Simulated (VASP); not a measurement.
Input of a VASP 6.6.1 run:

File POSCAR:

```
Nb5P4Pd4
1.0
    7.6663190000      0.0000000000      0.0000000000
   -0.9290420000      3.4958100000      0.0000000000
    0.0000000000      0.0000000000     15.8738670000
Nb Pd P
5 4 4
Direct
    0.9808600000      0.0699680000      0.0450470000
    0.6946780000      0.5061090000      0.0340040000
    0.9334300000      0.6324650000      0.1982800000
    0.3253300000      0.7807060000      0.0831220000
    0.0357720000      0.0868360000      0.3630640000
    0.5300040000      0.2924680000      0.2121800000
    0.2874930000      0.6868050000      0.2878770000
    0.4588090000      0.3284120000      0.3874320000
    0.6892010000      0.8977770000      0.3114690000
    0.2845600000      0.7809310000      0.4329610000
    0.7856000000      0.5026690000      0.3831180000
    0.7169860000      0.9980770000      0.1482810000
    0.1475010000      0.1413510000      0.2073400000
```

Contents of INCAR.step1:

```
SYSTEM = Nb5P4Pd4
ALGO     = Normal         ! electronic algorithm
EDIFF    = 1E-5           ! SCF threshold, eV
ENCUT    = 440            ! plane-wave cutoff, eV
GGA      = PE             ! functional
GGA_COMPAT= .FALSE.      
ISMEAR   = 1              ! smearing method
LASPH    = .TRUE.         ! aspherical terms in the spheres
LCHARG   = .FALSE.        ! write CHGCAR
LREAL    = .FALSE.        ! projectors in reciprocal space
LWAVE    = .TRUE.         ! write WAVECAR
NBANDS   = 74             ! bands
NELM     = 120            ! most SCF steps
NELMDL   = -8           
PREC     = Accurate       ! precision mode
SIGMA    = 0.0168         ! smearing width, eV
```

The input INCAR.step2:

```
SYSTEM = Nb5P4Pd4
ALGO     = Normal         ! electronic algorithm
EDIFF    = 1E-6           ! SCF threshold, eV
ENCUT    = 440            ! plane-wave cutoff, eV
GGA_COMPAT= .FALSE.      
ISIF     = 2              ! what is computed and relaxed
ISMEAR   = 1              ! smearing method
ISTART   = 1            
LASPH    = .TRUE.         ! aspherical terms in the spheres
LCHARG   = .FALSE.        ! write CHGCAR
LMIXTAU  = .TRUE.       
LREAL    = .FALSE.        ! projectors in reciprocal space
LWAVE    = .FALSE.        ! write WAVECAR
METAGGA  = R2SCAN         ! meta-GGA
NBANDS   = 74             ! bands
NELM     = 120            ! most SCF steps
PREC     = Accurate       ! precision mode
SIGMA    = 0.0168         ! smearing width, eV
```

Contents of KPOINTS:

```
Automatic mesh
0
Gamma
  3 5 1
  0 0.5 0
```

Potentials or basis: VASP PAW PBE potentials, release 64 (Nb_sv, Pd, P).

Launch:

```console
$ cat potpaw_PBE.64/Nb_sv/POTCAR potpaw_PBE.64/Pd/POTCAR potpaw_PBE.64/P/POTCAR > POTCAR
$ cp INCAR.step1 INCAR
$ mpirun -np 1 vasp_std > vasp.out
$ cp INCAR.step2 INCAR
$ mpirun -np 1 vasp_std > vasp.out
```

Question: Estimate the largest force.

Answer: 6.224 eV/Å.

Question: Predict the band gap on the k mesh.

Answer: Zero (an odd number of electrons rules out a gap without spin polarisation).

Forces on the atoms (eV/Å):
```
Nb   0.995  1.163  0.691
Nb  -0.387 -0.765  1.112
Nb  -2.057 -4.789  0.569
Nb  -0.288 -0.331  1.622
Nb   1.170  0.282  1.208
Pd  -1.290  0.778 -1.543
Pd  -1.099  0.570 -2.187
Pd   0.291  0.107  1.166
Pd  -1.480  2.433 -1.482
P   -0.950 -1.335  0.443
P    2.443 -1.970  1.181
P   -1.270 -0.820 -1.558
P    3.922  4.676 -1.222
```

Caveat: there is no dipole correction, which matters where the two faces differ; the PAW data sets were made with another functional, which shifts forces and pressure a little.

The r2SCAN single point behind this (13 atoms in its input) took 29 min of wall time on one MPI rank of Intel Xeon Platinum 8375C (Ice Lake). The host was shared, so the time is rough.
